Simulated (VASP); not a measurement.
# TiO3 (P4mm) in VASP: single point with PBE+D3(BJ)

Aim: the single point of TiO3 with PBE+D3(BJ).

All numbers are computed with VASP 6.6.1; they aren't measurements. Logs are shortened: lines on timing, memory, paths and dates and some standing lists are left out, and cuts for length are marked.

## (1) The cell of the first run

It takes space group P4mm (No. 99, tetragonal). The conventional cell has a = 3.692 Å, b = 3.692 Å, c = 4.982 Å, α = 90.00°, β = 90.00°, γ = 90.00°. Ti (site symmetry 4mm) has 5 O at 1.73 to 1.95 Å within 2.3 Å. Within 2.7 Å of O (site symmetry 2mm) lie 2 Ti at 1.95 Å and 4 O at 2.61 Å. Within 2.3 Å of O (site symmetry 4mm) lie 1 Ti at 1.73 Å.

## (2) Single point, PBE+D3(BJ), collinear spin

INCAR reads:

```
  PREC = Accurate
  ENCUT = 600
  EDIFF = 1E-6
  ISMEAR = 0
  SIGMA = 0.1
  LREAL = False
  LASPH = True
  NELM = 200
  ALGO = Normal
  ISIF = 2
  LWAVE = False
  LCHARG = True
  ISPIN = 2
  MAGMOM = 1 0 0 0
  LORBIT = 11
  LMAXMIX = 4
  GGA = PE
  IVDW = 12
  LELF = True
  LVHAR = True
  NBANDS = 27
  GGA_COMPAT = False
```

KPOINTS reads:

```
Automatic mesh
0
Gamma
  6 6 4
```

POSCAR reads:

```
TiO3
1.0
    3.6917200000      0.0000000000      0.0000000000
    0.0000000000      3.6917200000      0.0000000000
    0.0000000000      0.0000000000      4.9816883500
Ti O
1 3
Direct
    0.0000000000      0.0000000000      0.3474547000
    0.5000000000      0.0000000000      0.4760812400
    0.0000000000      0.5000000000      0.4760812400
    0.0000000000      0.0000000000      0.0000000000
```

Potentials or basis: VASP PAW PBE potentials, release 64 (Ti_sv, O).

Launch:

```sh
> cat potpaw_PBE.64/Ti_sv/POTCAR potpaw_PBE.64/O/POTCAR > POTCAR
> mpirun -np 1 vasp_std > vasp.out
```

OUTCAR:

```text
PREC = Accurate
   ENCUT = 600
   EDIFF = 1E-6
   ISMEAR = 0
   LREAL = False
   LASPH = True
   NELM = 200
   ISIF = 2
   ISPIN = 2
   LORBIT = 11
   GGA = PE
   IVDW = 12
 IVDW          = 12

 ion  position               nearest neighbor table
   1  0.000  0.000  0.347-   4 1.73   3 1.95   2 1.95   3 1.95   2 1.95
   2  0.500  0.000  0.476-   1 1.95   1 1.95
   3  0.000  0.500  0.476-   1 1.95   1 1.95
   4  0.000  0.000  0.000-   1 1.73

  LATTYP: Found a simple tetragonal cell.
 ALAT       =     3.6917200000
 C/A-ratio  =     1.3494220445

  Lattice vectors:

 A1 = (   3.6917200000,   0.0000000000,   0.0000000000)
 A2 = (   0.0000000000,   3.6917200000,   0.0000000000)
 A3 = (   0.0000000000,   0.0000000000,   4.9816883500)

Analysis of symmetry for initial positions (statically):
=====================================================================
 Subroutine PRICEL returns:
 Original cell was already a primitive cell.

 Routine SETGRP: Setting up the symmetry group for a
 simple tetragonal supercell.

 Subroutine GETGRP returns: Found  8 space group operations
 (whereof  8 operations were pure point group operations)
 out of a pool of 16 trial point group operations.

The static configuration has the point symmetry C_4v.

Analysis of symmetry for dynamics (positions and initial velocities):
=====================================================================
 Subroutine PRICEL returns:
 Original cell was already a primitive cell.

 Routine SETGRP: Setting up the symmetry group for a
 simple tetragonal supercell.

 Subroutine GETGRP returns: Found  8 space group operations
 (whereof  8 operations were pure point group operations)
 out of a pool of 16 trial point group operations.

The dynamic configuration has the point symmetry C_4v.

Analysis of structural, dynamic, and magnetic symmetry:
=====================================================================
 Subroutine PRICEL returns:
 Original cell was already a primitive cell.

 Routine SETGRP: Setting up the symmetry group for a
 simple tetragonal supercell.

 Subroutine GETGRP returns: Found  8 space group operations
 (whereof  8 operations were pure point group operations)
 out of a pool of 16 trial point group operations.

The overall configuration has the point symmetry C_4v.

 Subroutine INISYM returns: Found  8 space group operations
 (whereof  8 operations are pure point group operations),
 and found     1 'primitive' translations

----------------------------------------------------------------------------------------

                                     Primitive cell

  volume of cell :      67.8944

  direct lattice vectors                    reciprocal lattice vectors
     3.691720000  0.000000000  0.000000000     0.270876448  0.000000000  0.000000000
     0.000000000  3.691720000  0.000000000     0.000000000  0.270876448  0.000000000
     0.000000000  0.000000000  4.981688350     0.000000000  0.000000000  0.200735158

  length of vectors
     3.691720000  3.691720000  4.981688350     0.270876448  0.270876448  0.200735158

  position of ions in fractional coordinates (direct lattice)
     0.000000000  0.000000000  0.347454700
     0.500000000  0.000000000  0.476081240
     0.000000000  0.500000000  0.476081240
     0.000000000  0.000000000  0.000000000

  ion indices of the primitive-cell ions
   primitive index   ion index
                 1           1
                 2           2
                 3           3
                 4           4

----------------------------------------------------------------------------------------

 KPOINTS: Automatic mesh

Automatic generation of k-mesh.
 Grid dimensions read from file:
 generate k-points for:    6    6    4

 Generating k-lattice:

  Cartesian coordinates                     Fractional coordinates (reciprocal lattice)
     0.045146075  0.000000000  0.000000000     0.166666667  0.000000000  0.000000000
     0.000000000  0.045146075  0.000000000     0.000000000  0.166666667  0.000000000
     0.000000000  0.000000000  0.050183790     0.000000000  0.000000000  0.250000000

  Length of vectors
     0.045146075  0.045146075  0.050183790

  Shift w.r.t. Gamma in fractional coordinates (k-lattice)
     0.000000000  0.000000000  0.000000000

 Subroutine IBZKPT returns following result:
 ===========================================

 Found     30 irreducible k-points:

 Following reciprocal coordinates:
            Coordinates               Weight
  0.000000  0.000000  0.000000      1.000000
  0.166667  0.000000  0.000000      4.000000
  0.333333  0.000000  0.000000      4.000000
  0.500000  0.000000  0.000000      2.000000
  0.166667  0.166667  0.000000      4.000000
  0.333333  0.166667  0.000000      8.000000
[... 16 lines left out ...]
  0.333333  0.000000  0.500000      4.000000
  0.500000  0.000000  0.500000      2.000000
 [... further k-points ...]
   k-points           NKPTS =     30   k-points in BZ     NKDIM =     30   number of bands    NBANDS=     27
   number of dos      NEDOS =    301   number of ions     NIONS =      4
   total plane-waves  NPLWV =  36000
   dimension x,y,z NGX =    30 NGY =   30 NGZ =   40
   dimension x,y,z NGXF=    60 NGYF=   60 NGZF=   80
   ions per type =               1   3
   NGX,Y,Z   is equivalent  to a cutoff of  13.51, 13.51, 13.35 a.u.
   NGXF,Y,Z  is equivalent  to a cutoff of  27.02, 27.02, 26.70 a.u.
 SYSTEM =  unknown system
   PREC   = accura    normal or accurate (medium, high low for compatibility)
   ISTART =      0    job   : 0-new  1-cont  2-samecut
   ICHARG =      2    charge: 1-file 2-atom 10-const
   ISPIN  =      2    spin polarized calculation?
   LNONCOLLINEAR =      F non collinear calculations
   LSORBIT =      F    spin-orbit coupling
   LASPH  =      T    aspherical Exc in radial PAW
   ENCUT  =  600.0 eV  44.10 Ry    6.64 a.u.   7.37  7.37  9.95*2*pi/ulx,y,z
   NELM   =    200;   NELMIN=  2; NELMDL= -5     # of ELM steps
   EDIFF  = 0.1E-05   stopping-criterion for ELM
   LREAL  =      F    real-space projection
   EDIFFG = 0.1E-04   stopping-criterion for IOM
   NSW    =      0    number of steps for IOM
   IBRION =     -1    ionic relax: 0-MD 1-quasi-New 2-CG
   NFREE  =      0    steps in history (QN), initial steepest desc. (CG)
   ISIF   =      2    stress and relaxation
   ISYM   =      2    0-nonsym 1-usesym 2-fastsym
   POTIM  = 0.5000    time-step for ionic-motion
   TEBEG  =    0.0;   TEEND  =   0.0 temperature during run
   PSTRESS=    0.0 pullay stress
   NELECT =      30.0000    total number of electrons
   NUPDOWN=      -1.0000    fix difference up-down
   EMIN   =  10.00;   EMAX   =-10.00  energy-range for DOS
   EFERMI =   0.00;   METHOD = LEGACY
   ISMEAR =     0;   SIGMA  =   0.10  broadening in eV -4-tet -1-fermi 0-gaus
   EFERMI_NEDOS =   21; number of points for ismear=-14 and -15
   IALGO  =     38    algorithm
   IMIX   =      4    mixing-type and parameters
     AMIX     =   0.40;   BMIX     =  1.00
     AMIX_MAG =   1.60;   BMIX_MAG =  1.00
  volume/ion in A,a.u.               =      16.97       114.54
  Fermi-wavevector in a.u.,A,eV,Ry     =   1.246916  2.356330 21.154335  1.554800
  Thomas-Fermi vector in A             =   2.381072
   LORBIT       =     11    0 simple, 1 ext, 2 COOP (PROOUT), +10 PAW based schemes
   GGA     = PE    functional components
   LHFCALC =     F    Hartree Fock is set to
   AEXX    =    0.0000 exact exchange contribution
   IVDW    =    12    specifies the selected vdW correction
   LEPSILON=     F    determine dielectric tensor
   LRPA    =     F    only Hartree local field effects (RPA)
 spin polarized calculation
 Gauss-broadening in eV      SIGMA  =   0.10
  energy-cutoff  :      600.00
  volume of cell :       67.89
 maximum number of plane-waves:      2291
 NGX is ok and might be reduce to    30
   NGX = 15   NGY = 15   NGZ = 19

 number of electron      29.9999982 magnetization      -0.0007915

 number of electron      29.9999982 magnetization       0.0000559

 Free energy of the ion-electron system (eV)
  ---------------------------------------------------
  ext. energy  EPLUGINS =         0.00000000
  ---------------------------------------------------
  free energy    TOTEN  =       -28.38644492 eV

  energy without entropy =      -28.33668779  energy(sigma->0) =      -28.36156635

 E-fermi :  -1.8303     XC(G=0):  -8.2474

 val. band max:       -1.8412589606   @ k =   0.5000   0.0000   0.5000
 cond. band min:      -1.8296531333   @ k =   0.3333   0.0000   0.5000
 fundamental gap:      0.0116058273
 Fermi energy:        -1.8302685046

 spin component 1

 k-point     1 :       0.0000    0.0000    0.0000
  band No.  band energies     occupation
      1     -56.9752      1.00000
      2     -33.3345      1.00000
      3     -33.2551      1.00000
      4     -33.2551      1.00000
      5     -18.4835      1.00000
      6     -17.5432      1.00000
[... 19 lines left out ...]
     26      13.3729      0.00000
     27      15.6767      0.00000
[... 667 lines left out ...]
      5     -17.9810      1.00000
      6     -17.5290      1.00000
[... 19 lines left out ...]
     26      15.7178      0.00000
     27      16.2549      0.00000

 [... further k-points ...]

 spin component 2

 k-point     1 :       0.0000    0.0000    0.0000
  band No.  band energies     occupation
      1     -56.9752      1.00000
      2     -33.3345      1.00000
      3     -33.2551      1.00000
      4     -33.2551      1.00000
      5     -18.4834      1.00000
      6     -17.5432      1.00000
[... 19 lines left out ...]
     26      13.3730      0.00000
     27      15.6767      0.00000
[... 667 lines left out ...]
      5     -17.9810      1.00000
      6     -17.5289      1.00000
[... 19 lines left out ...]
     26      15.7178      0.00000
     27      16.2550      0.00000

 [... further k-points ...]

------------------------ aborting loop because EDIFF is reached ----------------------------------------

 Edisp (eV)   -0.45903

 E8    (eV) :    -0.1679

  FORCE on cell =-STRESS in cart. coord.  units (eV):
  Direction    XX          YY          ZZ          XY          YZ          ZX
  --------------------------------------------------------------------------------------
  -------------------------------------------------------------------------------------
  Total      -1.53371    -1.53371    -1.72297     0.00000     0.00000     0.00000
  in kB     -36.19254   -36.19254   -40.65866     0.00000     0.00000     0.00000
  external pressure =      -37.68 kB  Pullay stress =        0.00 kB

 VOLUME and BASIS-vectors are now :
 -----------------------------------------------------------------------------
  energy-cutoff  :      600.00
  volume of cell :       67.89
      direct lattice vectors                 reciprocal lattice vectors
     3.691720000  0.000000000  0.000000000     0.270876448  0.000000000  0.000000000
     0.000000000  3.691720000  0.000000000     0.000000000  0.270876448  0.000000000
     0.000000000  0.000000000  4.981688350     0.000000000  0.000000000  0.200735158

 POSITION                                       TOTAL-FORCE (eV/Angst)
 -----------------------------------------------------------------------------------
      0.00000      0.00000      1.73091        -0.000000      0.000000      1.249068
      1.84586      0.00000      2.37169        -0.000000     -0.000000     -0.504394
      0.00000      1.84586      2.37169         0.000000     -0.000000     -0.504394
      0.00000      0.00000      0.00000        -0.000000     -0.000000     -0.240281
 -----------------------------------------------------------------------------------
    total drift:                                0.000000      0.000000     -0.000415

  FREE ENERGIE OF THE ION-ELECTRON SYSTEM (eV)
  ---------------------------------------------------
  free  energy   TOTEN  =       -28.8454765650 eV

  energy  without entropy=      -28.7957194394  energy(sigma->0) =      -28.82059800

 total charge

# of ion       s       p       d       tot
------------------------------------------
    1        2.238   6.274   1.924  10.436
    2        1.593   3.276   0.000   4.868
    3        1.593   3.276   0.000   4.868
    4        1.604   3.257   0.000   4.861
--------------------------------------------------
tot          7.028  16.083   1.924  25.034

 magnetization (x)

# of ion       s       p       d       tot
------------------------------------------
    1        0.000  -0.000   0.000   0.000
    2        0.000   0.000   0.000   0.000
    3        0.000   0.000   0.000   0.000
    4       -0.000   0.000   0.000  -0.000
--------------------------------------------------
tot          0.000   0.000   0.000   0.000
```

Wall time 3.8 min (1 thread of Oxide Virtual Turin-like, shared host); peak memory 0.24 GiB.

Results:

- Free energy: -28.8455 eV
- Pressure: -3.8 GPa
- Largest force: 1.249 eV/Å
- Band gap on the k mesh: zero (filled and empty bands overlap)
- Net moment: 0.00 μB per cell
- Valence electrons inside the program's atomic spheres: Ti 10.44; O 4.87, 4.86 (each value once)
- Dispersion energy per atom: -0.115 eV

Forces on the atoms (eV/Å):
```
Ti   0.000  0.000  1.249
O    0.000  0.000 -0.504
O    0.000  0.000 -0.504
O    0.000  0.000 -0.240
```

Caveat: the cell stands under tension; semilocal functionals often make such compounds metallic where correlation or magnetic order opens a gap, which also shifts bond lengths; forces of over 1 eV/Å act on the atoms, so gaps and moduli don't describe the material at rest.
